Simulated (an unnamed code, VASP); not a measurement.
**One calculation of YNb4N, two programs**

```
CELL_PARAMETERS angstrom
3.77012 0.00000 0.00000
0.00000 3.77012 0.00000
0.00000 0.00000 5.62436
ATOMIC_POSITIONS crystal
Y 0.50000 0.50000 0.50000
Nb 0.00000 0.50000 0.76448
Nb 0.50000 0.00000 0.76448
Nb 0.00000 0.50000 0.23552
Nb 0.50000 0.00000 0.23552
N 0.00000 0.00000 0.00000
```

Change from the starting cell: species swapped into the MgTiH4 type (P4/mmm, No. 123).

Alike in both runs: task relaxation of cell and atoms; functional PBE; k mesh 4 × 4 × 4; occupations gaussian, width 0.1 eV; no spin polarisation.

|  | VASP | unnamed code |
| --- | --- | --- |
| version | VASP 6.6.1 | unnamed code |
| potentials or method | VASP PAW PBE potentials, release 64 (Y_sv, Nb_sv, N), cutoff 600 eV | scalar-relativistic, plane waves, PAW |
| valence electrons in the cell | 68 | 68 |

The unnamed code gave:

* gap on the k mesh at the Fermi level, each at its own relaxed structure (eV): none
* relaxed volume (Å³/atom): 19.88
* relaxed length of the cell vector where the two differ most in proportion (Å): 7.877

Task: Estimate VASP's values.

Result: gap on the k mesh at the Fermi level, each at its own relaxed structure (eV): none; relaxed volume (Å³/atom): 19.63; relaxed length of the cell vector where the two differ most in proportion (Å): 7.778.

A gap of «none» marks a metal or a gap that the smearing closes.

The k mesh is coarse, so the values compare programs but aren't converged. Noted on VASP's run: the volume moved by over 15 %.

Run times:

|  | VASP | unnamed code |
| --- | --- | --- |
| wall time | not given | 74 s |
| run on | 1 core | 1 thread |
| processor | Intel Xeon 8259CL | Arm Neoverse V1 |
| launch command | `mpirun -np 1 vasp_std > vasp.out` | `dft run input.yaml --threads 1 --pin off --max-ram 2560MiB --backend cpu --events-out ev --progress --plain --runs-dir out` |

Each time is that of a single run on a host shared with other jobs, which can slow it. The unnamed code's time covers its whole relaxation, of 14 steps. The unnamed code was a development build.
